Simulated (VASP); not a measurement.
# Mn (Fm-3m) in VASP: notebook

Mn is run at these levels: PBE; tasks: single point.

Everything below comes from runs of VASP 6.6.1. Logs are shortened: lines on timing, memory, paths and dates and some standing lists are left out, and cuts for length are marked.

### 1 The cell of the first run

Symmetry: Fm-3m, No. 225, cubic system. Conventional cell: a = 3.572 Å, b = 3.572 Å, c = 3.572 Å, α = 90.00°, β = 90.00°, γ = 90.00°. Mn (site symmetry m-3m) has 12 Mn at 2.53 Å within 3.3 Å.

This isn't the form of Mn at room conditions, which is a 58-atom cubic cell.

### 2 Single point, PBE

INCAR

```
PREC = Accurate
ENCUT = 520
EDIFF = 1E-6
ISMEAR = -1
SIGMA = 0.06122561905347299
LREAL = F
LASPH = T
NELM = 60
ALGO = Normal
ISIF = 2
LWAVE = F
LCHARG = F
GGA = PE
NBANDS = 12
```

KPOINTS

```
Automatic mesh
0
Gamma
  27 27 27
```

POSCAR

```
Mn
1.0
    0.0000000000      1.7862458381      1.7862458381
    1.7862458381      0.0000000000      1.7862458381
    1.7862458381      1.7862458381      0.0000000000
Mn
1
Direct
    0.0000000000      0.0000000000      0.0000000000
```

Potentials or basis: VASP PAW PBE potentials, release 64 (Mn_pv).

Command:

```console
cat potpaw_PBE.64/Mn_pv/POTCAR > POTCAR
mpirun -np 1 vasp_std > vasp.out
```

OUTCAR:

```text
PREC = Accurate
   ENCUT = 520
   EDIFF = 1E-6
   ISMEAR = -1
   LREAL = F
   LASPH = T
   NELM = 60
   ISIF = 2
   GGA = PE

 ion  position               nearest neighbor table
   1  0.000  0.000  0.000-

  LATTYP: Found a face centered cubic cell.
 ALAT       =     3.5724916762

  Lattice vectors:

 A1 = (   0.0000000000,   1.7862458381,   1.7862458381)
 A2 = (   1.7862458381,   0.0000000000,   1.7862458381)
 A3 = (   1.7862458381,   1.7862458381,   0.0000000000)

Analysis of symmetry for initial positions (statically):
=====================================================================
 Subroutine PRICEL returns:
 Original cell was already a primitive cell.

 Routine SETGRP: Setting up the symmetry group for a
 face centered cubic supercell.

 Subroutine GETGRP returns: Found 48 space group operations
 (whereof 48 operations were pure point group operations)
 out of a pool of 48 trial point group operations.

The static configuration has the point symmetry O_h .

Analysis of symmetry for dynamics (positions and initial velocities):
=====================================================================
 Subroutine PRICEL returns:
 Original cell was already a primitive cell.

 Routine SETGRP: Setting up the symmetry group for a
 face centered cubic supercell.

 Subroutine GETGRP returns: Found 48 space group operations
 (whereof 48 operations were pure point group operations)
 out of a pool of 48 trial point group operations.

The dynamic configuration has the point symmetry O_h .

 Subroutine INISYM returns: Found 48 space group operations
 (whereof 48 operations are pure point group operations),
 and found     1 'primitive' translations

----------------------------------------------------------------------------------------

                                     Primitive cell

  volume of cell :      11.3987

  direct lattice vectors                    reciprocal lattice vectors
     0.000000000  1.786245838  1.786245838    -0.279916677  0.279916677  0.279916677
     1.786245838  0.000000000  1.786245838     0.279916677 -0.279916677  0.279916677
     1.786245838  1.786245838  0.000000000     0.279916677  0.279916677 -0.279916677

  length of vectors
     2.526133090  2.526133090  2.526133090     0.484829907  0.484829907  0.484829907

  position of ions in fractional coordinates (direct lattice)
     0.000000000  0.000000000  0.000000000

  ion indices of the primitive-cell ions
   primitive index   ion index
                 1           1

----------------------------------------------------------------------------------------

 KPOINTS: Automatic mesh

Automatic generation of k-mesh.
 Grid dimensions read from file:
 generate k-points for:   27   27   27

 Generating k-lattice:

  Cartesian coordinates                     Fractional coordinates (reciprocal lattice)
    -0.010367284  0.010367284  0.010367284     0.037037037  0.000000000  0.000000000
     0.010367284 -0.010367284  0.010367284     0.000000000  0.037037037  0.000000000
     0.010367284  0.010367284 -0.010367284     0.000000000  0.000000000  0.037037037

  Length of vectors
     0.017956663  0.017956663  0.017956663

  Shift w.r.t. Gamma in fractional coordinates (k-lattice)
     0.000000000  0.000000000  0.000000000

 Subroutine IBZKPT returns following result:
 ===========================================

 Found    560 irreducible k-points:

 Following reciprocal coordinates:
            Coordinates               Weight
  0.000000  0.000000  0.000000      1.000000
  0.037037  0.000000  0.000000      8.000000
  0.074074  0.000000  0.000000      8.000000
  0.111111  0.000000  0.000000      8.000000
  0.148148  0.000000  0.000000      8.000000
  0.185185  0.000000  0.000000      8.000000
[... 16 lines left out ...]
  0.333333  0.037037  0.000000     24.000000
  0.370370  0.037037  0.000000     24.000000
 [... further k-points ...]
   k-points           NKPTS =    560   k-points in BZ     NKDIM =    560   number of bands    NBANDS=     12
   number of dos      NEDOS =    301   number of ions     NIONS =      1
   total plane-waves  NPLWV =   8000
   dimension x,y,z NGX =    20 NGY =   20 NGZ =   20
   dimension x,y,z NGXF=    40 NGYF=   40 NGZF=   40
   ions per type =               1
   NGX,Y,Z   is equivalent  to a cutoff of  13.16, 13.16, 13.16 a.u.
   NGXF,Y,Z  is equivalent  to a cutoff of  26.32, 26.32, 26.32 a.u.
 SYSTEM =  unknown system
   PREC   = accura    normal or accurate (medium, high low for compatibility)
   ISTART =      0    job   : 0-new  1-cont  2-samecut
   ICHARG =      2    charge: 1-file 2-atom 10-const
   ISPIN  =      1    spin polarized calculation?
   LNONCOLLINEAR =      F non collinear calculations
   LSORBIT =      F    spin-orbit coupling
   LASPH  =      T    aspherical Exc in radial PAW
   ENCUT  =  520.0 eV  38.22 Ry    6.18 a.u.   4.70  4.70  4.70*2*pi/ulx,y,z
   NELM   =     60;   NELMIN=  2; NELMDL= -5     # of ELM steps
   EDIFF  = 0.1E-05   stopping-criterion for ELM
   LREAL  =      F    real-space projection
   EDIFFG = 0.1E-04   stopping-criterion for IOM
   NSW    =      0    number of steps for IOM
   IBRION =     -1    ionic relax: 0-MD 1-quasi-New 2-CG
   NFREE  =      0    steps in history (QN), initial steepest desc. (CG)
   ISIF   =      2    stress and relaxation
   ISYM   =      2    0-nonsym 1-usesym 2-fastsym
   POTIM  = 0.5000    time-step for ionic-motion
   TEBEG  =    0.0;   TEEND  =   0.0 temperature during run
   PSTRESS=    0.0 pullay stress
   NELECT =      13.0000    total number of electrons
   NUPDOWN=      -1.0000    fix difference up-down
   EMIN   =  10.00;   EMAX   =-10.00  energy-range for DOS
   EFERMI =   0.00;   METHOD = LEGACY
   ISMEAR =    -1;   SIGMA  =   0.06  broadening in eV -4-tet -1-fermi 0-gaus
   EFERMI_NEDOS =   21; number of points for ismear=-14 and -15
   IALGO  =     38    algorithm
   IMIX   =      4    mixing-type and parameters
     AMIX     =   0.40;   BMIX     =  1.00
     AMIX_MAG =   1.60;   BMIX_MAG =  1.00
  volume/ion in A,a.u.               =      11.40        76.92
  Fermi-wavevector in a.u.,A,eV,Ry     =   1.710428  3.232240 39.804700  2.925563
  Thomas-Fermi vector in A             =   2.788729
   LORBIT       =      0    0 simple, 1 ext, 2 COOP (PROOUT), +10 PAW based schemes
   GGA     = PE    functional components
   LHFCALC =     F    Hartree Fock is set to
   AEXX    =    0.0000 exact exchange contribution
   IVDW    =     0    specifies the selected vdW correction
   LEPSILON=     F    determine dielectric tensor
   LRPA    =     F    only Hartree local field effects (RPA)
 non-spin polarized calculation
  energy-cutoff  :      520.00
  volume of cell :       11.40
 maximum number of plane-waves:       331
   NGX =  9   NGY =  9   NGZ =  9

 number of electron      12.9999997 magnetization

 Free energy of the ion-electron system (eV)
  ---------------------------------------------------
  ext. energy  EPLUGINS =         0.00000000
  ---------------------------------------------------
  free energy    TOTEN  =        -8.89367730 eV

  energy without entropy =       -8.87359309  energy(sigma->0) =       -8.88363519

 E-fermi :   9.6797     XC(G=0): -13.6693

 val. band max:        9.6793379635   @ k =  -0.2963   0.2963   0.1111
 cond. band min:       9.6799959422   @ k =   0.3704   0.2222   0.0370
 fundamental gap:      0.0006579786
 Fermi energy:         9.6797223289

 k-point     1 :       0.0000    0.0000    0.0000
  band No.  band energies     occupation
      1     -38.0140      2.00000
      2     -38.0140      2.00000
      3     -38.0140      2.00000
      4       1.6408      2.00000
      5       8.6271      2.00000
      6       8.6271      2.00000
      7       8.6271      2.00000
      8      10.1738      0.00063
      9      10.1738      0.00063
     10      30.6745      0.00000
     11      36.0924      0.00000
     12      36.0924      0.00000

 k-point     2 :       0.0370    0.0000    0.0000
  band No.  band energies     occupation
      1     -38.0226      2.00000
      2     -38.0151      2.00000
      3     -38.0151      2.00000
      4       1.6964      2.00000
      5       8.6040      2.00000
      6       8.6443      2.00000
      7       8.6443      2.00000
      8      10.1647      0.00073
      9      10.1647      0.00073
     10      30.6685      0.00000
     11      35.4534      0.00000
     12      36.0853      0.00000

 k-point     3 :       0.0741    0.0000    0.0000
  band No.  band energies     occupation
      1     -38.0480      2.00000
      2     -38.0184      2.00000
      3     -38.0184      2.00000
      4       1.8615      2.00000
      5       8.5378      2.00000
      6       8.6930      2.00000
      7       8.6930      2.00000
      8      10.1407      0.00107
      9      10.1407      0.00107
     10      30.6034      0.00000
     11      34.1648      0.00000
     12      36.0645      0.00000
[... 286 lines left out ...]
 k-point    23 :       0.3333    0.0370    0.0000
  band No.  band energies     occupation
      1     -38.4628      2.00000
      2     -38.0808      2.00000
      3     -38.0727      2.00000
      4       4.7957      2.00000
      5       8.2283      2.00000
      6       8.7370      2.00000
      7       8.8019      2.00000
      8      10.5900      0.00000
      9      10.7607      0.00000
     10      22.5390      0.00000
     11      30.4760      0.00000
     12      34.3419      0.00000

 k-point    24 :       0.3704    0.0370    0.0000
  band No.  band energies     occupation
      1     -38.5225      2.00000
      2     -38.0881      2.00000
      3     -38.0819      2.00000
      4       5.1193      2.00000
      5       8.5384      2.00000
      6       8.6671      2.00000
      7       8.7256      2.00000
      8      10.8278      0.00000
      9      10.9369      0.00000
     10      21.1606      0.00000
     11      30.1307      0.00000
     12      34.2318      0.00000

 [... further k-points ...]

------------------------ aborting loop because EDIFF is reached ----------------------------------------

  FORCE on cell =-STRESS in cart. coord.  units (eV):
  Direction    XX          YY          ZZ          XY          YZ          ZX
  --------------------------------------------------------------------------------------
  -------------------------------------------------------------------------------------
  Total       -1.0359705     -1.0359705     -1.0359705      0.0000000      0.0000000      0.0000000
  in kB     -145.6143818   -145.6143818   -145.6143818      0.0000000      0.0000000      0.0000000
  external PRESSURE =    -145.6143818 kB  Pullay stress =       0.0000000 kB

 VOLUME and BASIS-vectors are now :
 -----------------------------------------------------------------------------
  energy-cutoff  :      520.00
  volume of cell :       11.40
      direct lattice vectors                 reciprocal lattice vectors
     0.000000000  1.786245838  1.786245838    -0.279916677  0.279916677  0.279916677
     1.786245838  0.000000000  1.786245838     0.279916677 -0.279916677  0.279916677
     1.786245838  1.786245838  0.000000000     0.279916677  0.279916677 -0.279916677

 POSITION                                       TOTAL-FORCE (eV/Angst)
 -----------------------------------------------------------------------------------
      0.00000      0.00000      0.00000         0.000000      0.000000      0.000000
 -----------------------------------------------------------------------------------
    total drift:                                0.000000      0.000000      0.000000

  FREE ENERGIE OF THE ION-ELECTRON SYSTEM (eV)
  ---------------------------------------------------
  free  energy   TOTEN  =        -8.8936773004 eV

  energy  without entropy=       -8.8735930886  energy(sigma->0) =       -8.88363519
```

Run time: 30 s. Hardware: 1 thread of Intel Xeon 6975P-C (Granite Rapids), shared host; peak memory 0.19 GiB.

Results:

- Free energy: -8.8937 eV
- Pressure: -14.6 GPa
- Band gap on the k mesh: zero (an odd number of electrons rules out a gap without spin polarisation)

Levels at points of the mesh, in eV from the Fermi level:
```
           k point  band 5  band 6  band 7  band 8  band 9  band 10
(0.00, 0.00, 0.00)   -1.05   -1.05   -1.05    0.49    0.49    20.99
```

Caveat: the cell stands under tension; the run has no spin polarisation. Spin polarisation is off, so any magnetic state and its effect on volume and gap are missing.

### 3 Single point, PBE

This run uses another cell than the first one, of 10.11 Å³/atom.

INCAR

```
PREC     = Accurate       # precision mode
ENCUT    = 520            # plane-wave cutoff, eV
EDIFF    = 1E-7           # SCF threshold, eV
ISMEAR   = -1             # smearing method
SIGMA    = 0.06122561905347299 # smearing width, eV
LREAL    = False          # projectors in reciprocal space
LASPH    = True           # aspherical terms in the spheres
NELM     = 100            # most SCF steps
ALGO     = Normal         # electronic algorithm
ISIF     = 2              # what is computed and relaxed
LWAVE    = False          # write WAVECAR
LCHARG   = False          # write CHGCAR
GGA      = PE             # functional
NBANDS   = 12             # bands
```

KPOINTS

```
regular mesh
0
Gamma
  53 53 53
```

POSCAR

```
Mn
1.0
    0.0000000000      1.7161235827      1.7161235827
    1.7161235827      0.0000000000      1.7161235827
    1.7161235827      1.7161235827      0.0000000000
Mn
1
Direct
    0.0000000000      0.0000000000      0.0000000000
```

Potentials or basis: VASP PAW PBE potentials, release 64 (Mn_pv).

Command:

```console
cat potpaw_PBE.64/Mn_pv/POTCAR > POTCAR
mpirun -np 1 vasp_std > vasp.out
```

Run time: 2.8 min. Hardware: 1 thread of Intel Xeon 6975P-C (Granite Rapids), shared host; peak memory 0.52 GiB.

Results (log left out):

* Free energy: -8.8881 eV
* Pressure: 19.5 GPa
* Band gap on the k mesh: zero (an odd number of electrons rules out a gap without spin polarisation)

Levels at points of the mesh, in eV from the Fermi level:
```csv
k point,band 4,band 5,band 6,band 7,band 8,band 9,band 10,band 11
"(0.00, 0.00, 0.00)",-8.58,-1.26,-1.26,-1.26,0.59,0.59,21.80,28.03
```

Caveat: the cell stands under pressure; the run has no spin polarisation. Spin polarisation is off, so any magnetic state and its effect on volume and gap are missing.
